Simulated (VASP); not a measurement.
# Al2VSe4 (Fd-3m) in VASP: single point with PBEsol

Aim: the single point of Al2VSe4 with PBEsol.

Program: VASP 6.6.1. These are calculated values, not measurements. Logs are shortened: lines on timing, memory, paths and dates and some standing lists are left out, and cuts for length are marked.

## Step 1: The cell of the first run

It takes space group Fd-3m (No. 227, cubic). The conventional cell has a = 10.532 Å, b = 10.532 Å, c = 10.532 Å, α = 90.00°, β = 90.00°, γ = 90.00°. Al (site symmetry -3m) has 6 Se at 2.58 Å within 3.4 Å. Within 3.1 Å of V (site symmetry -43m) lie 4 Se at 2.38 Å. Within 3.1 Å of Se (site symmetry 3m) lie 1 V at 2.38 Å and 3 Al at 2.58 Å.

## Step 2: Single point, PBEsol

File INCAR:

```
PREC = Accurate
ENCUT = 520
EDIFF = 1E-6
ISMEAR = -1
SIGMA = 0.1
LREAL = False
LASPH = True
NELM = 60
ALGO = Normal
ISIF = 2
LWAVE = False
LCHARG = False
GGA = PS
NBANDS = 56
```

File KPOINTS:

```
Automatic mesh
0
Gamma
  6 6 6
```

File POSCAR:

```
Al2VSe4
1.0
    0.0000000000      5.2660227648      5.2660227648
    5.2660227648      0.0000000000      5.2660227648
    5.2660227648      5.2660227648      0.0000000000
Al V Se
4 2 8
Direct
    0.0000000000      0.0000000000      0.0000000000
    0.5000000000      0.0000000000      0.0000000000
    0.0000000000      0.0000000000      0.5000000000
    0.0000000000      0.5000000000      0.0000000000
    0.3750000000      0.3750000000      0.3750000000
    0.6250000000      0.6250000000      0.6250000000
    0.2444988381      0.2444988381      0.2444988381
    0.2334965144      0.7555011619      0.7555011619
    0.2444988381      0.2444988381      0.7665034856
    0.7555011619      0.2334965144      0.7555011619
    0.7665034856      0.2444988381      0.2444988381
    0.7555011619      0.7555011619      0.7555011619
    0.2444988381      0.7665034856      0.2444988381
    0.7555011619      0.7555011619      0.2334965144
```

Potentials or basis: VASP PAW PBE potentials, release 64 (Al, V_sv, Se).

On the command line:

```console
$ cat potpaw_PBE.64/Al/POTCAR potpaw_PBE.64/V_sv/POTCAR potpaw_PBE.64/Se/POTCAR > POTCAR
$ mpirun -np 1 vasp_std > vasp.out
```

OUTCAR:

```text
PREC = Accurate
   ENCUT = 520
   EDIFF = 1E-6
   ISMEAR = -1
   LREAL = False
   LASPH = True
   NELM = 60
   ISIF = 2
   GGA = PS

 ion  position               nearest neighbor table
   1  0.000  0.000  0.000-   8 2.58   9 2.58  10 2.58  11 2.58  13 2.58  14 2.58
   2  0.500  0.000  0.000-   7 2.58  12 2.58   9 2.58  14 2.58  13 2.58  10 2.58
   3  0.000  0.000  0.500-   7 2.58  12 2.58  10 2.58  11 2.58   8 2.58  13 2.58
   4  0.000  0.500  0.000-   7 2.58  12 2.58   9 2.58  14 2.58   8 2.58  11 2.58
   5  0.375  0.375  0.375-   9 2.38  11 2.38  13 2.38   7 2.38
   6  0.625  0.625  0.625-   8 2.38  10 2.38  14 2.38  12 2.38
   7  0.244  0.244  0.244-   5 2.38   3 2.58   4 2.58   2 2.58
   8  0.233  0.756  0.756-   6 2.38   1 2.58   3 2.58   4 2.58
   9  0.244  0.244  0.767-   5 2.38   1 2.58   4 2.58   2 2.58
  10  0.756  0.233  0.756-   6 2.38   1 2.58   3 2.58   2 2.58
  11  0.767  0.244  0.244-   5 2.38   1 2.58   3 2.58   4 2.58
  12  0.756  0.756  0.756-   6 2.38   3 2.58   4 2.58   2 2.58
  13  0.244  0.767  0.244-   5 2.38   1 2.58   3 2.58   2 2.58
  14  0.756  0.756  0.233-   6 2.38   1 2.58   4 2.58   2 2.58

  LATTYP: Found a face centered cubic cell.
 ALAT       =    10.5320455296

  Lattice vectors:

 A1 = (   0.0000000000,   5.2660227648,   5.2660227648)
 A2 = (   5.2660227648,   0.0000000000,   5.2660227648)
 A3 = (   5.2660227648,   5.2660227648,   0.0000000000)

Analysis of symmetry for initial positions (statically):
=====================================================================
 Subroutine PRICEL returns:
 Original cell was already a primitive cell.

 Routine SETGRP: Setting up the symmetry group for a
 face centered cubic supercell.

 Subroutine GETGRP returns: Found 48 space group operations
 (whereof 12 operations were pure point group operations)
 out of a pool of 48 trial point group operations.

The static configuration has the point symmetry D_3d.
 The point group associated with its full space group is O_h .

Analysis of symmetry for dynamics (positions and initial velocities):
=====================================================================
 Subroutine PRICEL returns:
 Original cell was already a primitive cell.

 Routine SETGRP: Setting up the symmetry group for a
 face centered cubic supercell.

 Subroutine GETGRP returns: Found 48 space group operations
 (whereof 12 operations were pure point group operations)
 out of a pool of 48 trial point group operations.

The dynamic configuration has the point symmetry D_3d.
 The point group associated with its full space group is O_h .

 Subroutine INISYM returns: Found 48 space group operations
 (whereof 12 operations are pure point group operations),
 and found     1 'primitive' translations

----------------------------------------------------------------------------------------

                                     Primitive cell

  volume of cell :     292.0641

  direct lattice vectors                    reciprocal lattice vectors
     0.000000000  5.266022765  5.266022765    -0.094948317  0.094948317  0.094948317
     5.266022765  0.000000000  5.266022765     0.094948317 -0.094948317  0.094948317
     5.266022765  5.266022765  0.000000000     0.094948317  0.094948317 -0.094948317

  length of vectors
     7.447280814  7.447280814  7.447280814     0.164455310  0.164455310  0.164455310

  position of ions in fractional coordinates (direct lattice)
     0.000000000  0.000000000  0.000000000
     0.500000000  0.000000000  0.000000000
     0.000000000  0.000000000  0.500000000
     0.000000000  0.500000000  0.000000000
     0.375000000  0.375000000  0.375000000
     0.625000000  0.625000000  0.625000000
     0.244498838  0.244498838  0.244498838
     0.233496514  0.755501162  0.755501162
     0.244498838  0.244498838  0.766503486
     0.755501162  0.233496514  0.755501162
     0.766503486  0.244498838  0.244498838
     0.755501162  0.755501162  0.755501162
     0.244498838  0.766503486  0.244498838
     0.755501162  0.755501162  0.233496514

  ion indices of the primitive-cell ions
   primitive index   ion index
                 1           1
                 2           2
                 3           3
                 4           4
                 5           5
                 6           6
                 7           7
                 8           8
                 9           9
                10          10
                11          11
                12          12
                13          13
                14          14

----------------------------------------------------------------------------------------

 KPOINTS: Automatic mesh

Automatic generation of k-mesh.
 Grid dimensions read from file:
 generate k-points for:    6    6    6

 Generating k-lattice:

  Cartesian coordinates                     Fractional coordinates (reciprocal lattice)
    -0.015824720  0.015824720  0.015824720     0.166666667  0.000000000  0.000000000
     0.015824720 -0.015824720  0.015824720     0.000000000  0.166666667  0.000000000
     0.015824720  0.015824720 -0.015824720     0.000000000  0.000000000  0.166666667

  Length of vectors
     0.027409218  0.027409218  0.027409218

  Shift w.r.t. Gamma in fractional coordinates (k-lattice)
     0.000000000  0.000000000  0.000000000

 Subroutine IBZKPT returns following result:
 ===========================================

 Found     16 irreducible k-points:

 Following reciprocal coordinates:
            Coordinates               Weight
  0.000000  0.000000  0.000000      1.000000
  0.166667  0.000000  0.000000      8.000000
  0.333333  0.000000  0.000000      8.000000
  0.500000  0.000000  0.000000      4.000000
  0.166667  0.166667  0.000000      6.000000
  0.333333  0.166667  0.000000     24.000000
[... 8 lines left out ...]
 -0.333333  0.333333  0.166667     24.000000
 -0.333333  0.500000  0.166667     12.000000
   k-points           NKPTS =     16   k-points in BZ     NKDIM =     16   number of bands    NBANDS=     56
   number of dos      NEDOS =    301   number of ions     NIONS =     14
   total plane-waves  NPLWV = 175616
   dimension x,y,z NGX =    56 NGY =   56 NGZ =   56
   dimension x,y,z NGXF=   112 NGYF=  112 NGZF=  112
   ions per type =               4   2   8
   NGX,Y,Z   is equivalent  to a cutoff of  12.50, 12.50, 12.50 a.u.
   NGXF,Y,Z  is equivalent  to a cutoff of  25.00, 25.00, 25.00 a.u.
 SYSTEM =  unknown system
   PREC   = accura    normal or accurate (medium, high low for compatibility)
   ISTART =      0    job   : 0-new  1-cont  2-samecut
   ICHARG =      2    charge: 1-file 2-atom 10-const
   ISPIN  =      1    spin polarized calculation?
   LNONCOLLINEAR =      F non collinear calculations
   LSORBIT =      F    spin-orbit coupling
   LASPH  =      T    aspherical Exc in radial PAW
   ENCUT  =  520.0 eV  38.22 Ry    6.18 a.u.  13.85 13.85 13.85*2*pi/ulx,y,z
   NELM   =     60;   NELMIN=  2; NELMDL= -5     # of ELM steps
   EDIFF  = 0.1E-05   stopping-criterion for ELM
   LREAL  =      F    real-space projection
   EDIFFG = 0.1E-04   stopping-criterion for IOM
   NSW    =      0    number of steps for IOM
   IBRION =     -1    ionic relax: 0-MD 1-quasi-New 2-CG
   NFREE  =      0    steps in history (QN), initial steepest desc. (CG)
   ISIF   =      2    stress and relaxation
   ISYM   =      2    0-nonsym 1-usesym 2-fastsym
   POTIM  = 0.5000    time-step for ionic-motion
   TEBEG  =    0.0;   TEEND  =   0.0 temperature during run
   PSTRESS=    0.0 pullay stress
   NELECT =      86.0000    total number of electrons
   NUPDOWN=      -1.0000    fix difference up-down
   EMIN   =  10.00;   EMAX   =-10.00  energy-range for DOS
   EFERMI =   0.00;   METHOD = LEGACY
   ISMEAR =    -1;   SIGMA  =   0.10  broadening in eV -4-tet -1-fermi 0-gaus
   EFERMI_NEDOS =   21; number of points for ismear=-14 and -15
   IALGO  =     38    algorithm
   IMIX   =      4    mixing-type and parameters
     AMIX     =   0.40;   BMIX     =  1.00
     AMIX_MAG =   1.60;   BMIX_MAG =  1.00
  volume/ion in A,a.u.               =      20.86       140.78
  Fermi-wavevector in a.u.,A,eV,Ry     =   1.089135  2.058166 16.139426  1.186214
  Thomas-Fermi vector in A             =   2.225331
   LORBIT       =      0    0 simple, 1 ext, 2 COOP (PROOUT), +10 PAW based schemes
   GGA     = PS    functional components
   LHFCALC =     F    Hartree Fock is set to
   AEXX    =    0.0000 exact exchange contribution
   IVDW    =     0    specifies the selected vdW correction
   LEPSILON=     F    determine dielectric tensor
   LRPA    =     F    only Hartree local field effects (RPA)
 non-spin polarized calculation
  energy-cutoff  :      520.00
  volume of cell :      292.06
 maximum number of plane-waves:      7896
   NGX = 27   NGY = 27   NGZ = 27

 number of electron      86.0000015 magnetization

 Free energy of the ion-electron system (eV)
  ---------------------------------------------------
  ext. energy  EPLUGINS =         0.00000000
  ---------------------------------------------------
  free energy    TOTEN  =       -74.34036999 eV

  energy without entropy =      -73.94261233  energy(sigma->0) =      -74.14149116

 E-fermi :   5.6777     XC(G=0):  -9.9537

 val. band max:        5.6642452881   @ k =   0.3333   0.1667   0.0000
 cond. band min:       5.6985286342   @ k =   0.3333   0.3333   0.0000
 fundamental gap:      0.0342833461
 Fermi energy:         5.6777338183

 k-point     1 :       0.0000    0.0000    0.0000
  band No.  band energies     occupation
      1     -58.7020      2.00000
      2     -58.7020      2.00000
      3     -32.7072      2.00000
      4     -32.7072      2.00000
      5     -32.7072      2.00000
      6     -32.7068      2.00000
[... 47 lines left out ...]
     54       7.7897      0.00000
     55       8.4158      0.00000

 k-point     2 :       0.1667    0.0000    0.0000
  band No.  band energies     occupation
      1     -58.7020      2.00000
      2     -58.7020      2.00000
      3     -32.7072      2.00000
      4     -32.7072      2.00000
      5     -32.7072      2.00000
      6     -32.7068      2.00000
[... 47 lines left out ...]
     54       7.7613      0.00000
     55       8.3586      0.00000

 k-point     3 :       0.3333    0.0000    0.0000
  band No.  band energies     occupation
      1     -58.7020      2.00000
      2     -58.7020      2.00000
      3     -32.7072      2.00000
      4     -32.7072      2.00000
      5     -32.7072      2.00000
      6     -32.7068      2.00000
[... 688 lines left out ...]
 k-point    15 :      -0.3333    0.3333    0.1667
  band No.  band energies     occupation
      1     -58.7020      2.00000
      2     -58.7020      2.00000
      3     -32.7073      2.00000
      4     -32.7073      2.00000
      5     -32.7071      2.00000
      6     -32.7069      2.00000
[... 47 lines left out ...]
     54       8.4992      0.00000
     55       9.4874      0.00000

 k-point    16 :      -0.3333    0.5000    0.1667
  band No.  band energies     occupation
      1     -58.7020      2.00000
      2     -58.7020      2.00000
      3     -32.7073      2.00000
      4     -32.7073      2.00000
      5     -32.7070      2.00000
      6     -32.7070      2.00000
[... 47 lines left out ...]
     54       8.5529      0.00000
     55       9.7285      0.00000
 [bands above 55 left out]

------------------------ aborting loop because EDIFF is reached ----------------------------------------

  FORCE on cell =-STRESS in cart. coord.  units (eV):
  Direction    XX          YY          ZZ          XY          YZ          ZX
  --------------------------------------------------------------------------------------
  -------------------------------------------------------------------------------------
  Total        0.2774815      0.2774815      0.2774815      0.0000000     -0.0000000      0.0000000
  in kB        1.5221813      1.5221813      1.5221813      0.0000000     -0.0000000      0.0000000
  external PRESSURE =       1.5221813 kB  Pullay stress =       0.0000000 kB

 VOLUME and BASIS-vectors are now :
 -----------------------------------------------------------------------------
  energy-cutoff  :      520.00
  volume of cell :      292.06
      direct lattice vectors                 reciprocal lattice vectors
     0.000000000  5.266022765  5.266022765    -0.094948317  0.094948317  0.094948317
     5.266022765  0.000000000  5.266022765     0.094948317 -0.094948317  0.094948317
     5.266022765  5.266022765  0.000000000     0.094948317  0.094948317 -0.094948317

 POSITION                                       TOTAL-FORCE (eV/Angst)
 -----------------------------------------------------------------------------------
      0.00000      0.00000      0.00000         0.000000      0.000000     -0.000000
      0.00000      2.63301      2.63301        -0.000000      0.000000     -0.000000
      2.63301      2.63301      0.00000        -0.000000      0.000000     -0.000000
      2.63301      0.00000      2.63301        -0.000000      0.000000     -0.000000
      3.94952      3.94952      3.94952        -0.000000      0.000000     -0.000000
      6.58253      6.58253      6.58253         0.000000      0.000000     -0.000000
      2.57507      2.57507      2.57507        -0.001008     -0.001008     -0.001008
      7.95697      5.20808      5.20808         0.001008     -0.001008     -0.001008
      5.32396      5.32396      2.57507         0.001008      0.001008     -0.001008
      5.20808      7.95697      5.20808        -0.001008      0.001008     -0.001008
      2.57507      5.32396      5.32396        -0.001008      0.001008      0.001008
      7.95697      7.95697      7.95697         0.001008      0.001008      0.001008
      5.32396      2.57507      5.32396         0.001008     -0.001008      0.001008
      5.20808      5.20808      7.95697        -0.001008     -0.001008      0.001008
 -----------------------------------------------------------------------------------
    total drift:                               -0.000000      0.000000      0.000000

  FREE ENERGIE OF THE ION-ELECTRON SYSTEM (eV)
  ---------------------------------------------------
  free  energy   TOTEN  =       -74.3403699888 eV

  energy  without entropy=      -73.9426123314  energy(sigma->0) =      -74.14149116
```

It took 6.3 min on 1 thread of Intel Xeon Platinum 8259CL at 2.50GHz (Skylake/Cascade Lake), shared host; peak memory 0.56 GiB.

Results:

```yaml
Free_energy: -74.3404 eV
Pressure: 0.2 GPa
Band_gap_on_the_k_mesh: zero (bands 43 and 44 overlap by 0.40 eV)
```

Levels at points of the mesh, in eV from the Fermi level:
| k point | band 41 | band 42 | band 43 | band 44 | band 45 | band 46 |
| --- | --- | --- | --- | --- | --- | --- |
| (0.00, 0.00, 0.00) | -0.58 | -0.58 | -0.58 | -0.16 | -0.16 | 0.08 |
| (0.50, 0.00, 0.00) | -0.26 | -0.25 | -0.25 | -0.05 | 0.17 | 0.17 |
| (0.50, 0.50, 0.00) | -0.46 | -0.46 | 0.22 | 0.22 | 0.42 | 0.42 |

Caveat: the PAW data sets were made with another functional, which shifts forces and pressure a little; the run has no spin polarisation. With open d or f shells a metallic result of PBEsol can be an artefact of self-interaction; +U or a hybrid may open a gap.

The gap in the log of VASP goes by the Fermi energy; the results here count the filled bands.